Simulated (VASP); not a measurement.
Set up this calculation in VASP 6.6.1, as the native input.

| Property | Result |
| --- | --- |
| Task | single point |
| Functional | LDA |
| Potentials or basis | VASP PAW LDA potentials, release 64 (Ni) |
| Cutoff | 520 eV |
| k mesh | 12 × 12 × 9 |
| Occupations | fermi-dirac, width 0.1 eV |
| Spin | no spin polarisation |
| Hubbard terms | Ni d U = 2.0 eV |
| Dipole correction | no |
| Further INCAR settings | ALGO = Normal; EDIFF = 1e-06; NBANDS = 17 |

The structure of Ni lies in POSCAR:

```
Ni
1.0
    0.0000000000     -1.7619350000      1.7619350000
    0.0000000000      1.7619350000      1.7619350000
   -3.5238700000      0.0000000000      0.0000000000
Ni
2
Direct
    0.0000000000      0.0000000000      0.0000000000
    0.5000000000      0.5000000000      0.5000000000
```

These files were run (other wordings do the same):

INCAR

```
SYSTEM = Ni
ALGO = Normal ; EDIFF = 1E-6
ENCUT = 520 ; ISIF = 2
ISMEAR = -1 ; LASPH = .TRUE.
LCHARG = .FALSE. ; LDAU = .TRUE.
LDAUJ = 0 ; LDAUL = 2
LDAUPRINT = 1 ; LDAUTYPE = 2
LDAUU = 2 ; LMAXMIX = 4
LREAL = .FALSE. ; LWAVE = .FALSE.
NBANDS = 17 ; NELM = 150
PREC = Accurate ; SIGMA = 0.1
```

KPOINTS

```
k-points
0
G
  12 12 9
  0 0 0
```

Potentials or basis: VASP PAW LDA potentials, release 64 (Ni).

The run is started by

```sh
$ cat potpaw_LDA.64/Ni/POTCAR > POTCAR
$ mpirun -np 1 vasp_std > vasp.out
```

It gave:

```
Pressure               : -22.7 GPa
Band gap on the k mesh : zero (bands 10 and 11 overlap by 0.72 eV)
```

Caveat: the cell stands under tension; the run has no spin polarisation; U without spin polarisation on a metal has little footing; the U is typed as a test and isn't derived for this compound.

It took 70 s on 1 thread of Intel Xeon 8259CL, with other jobs on the host, peak memory 0.15 GiB.
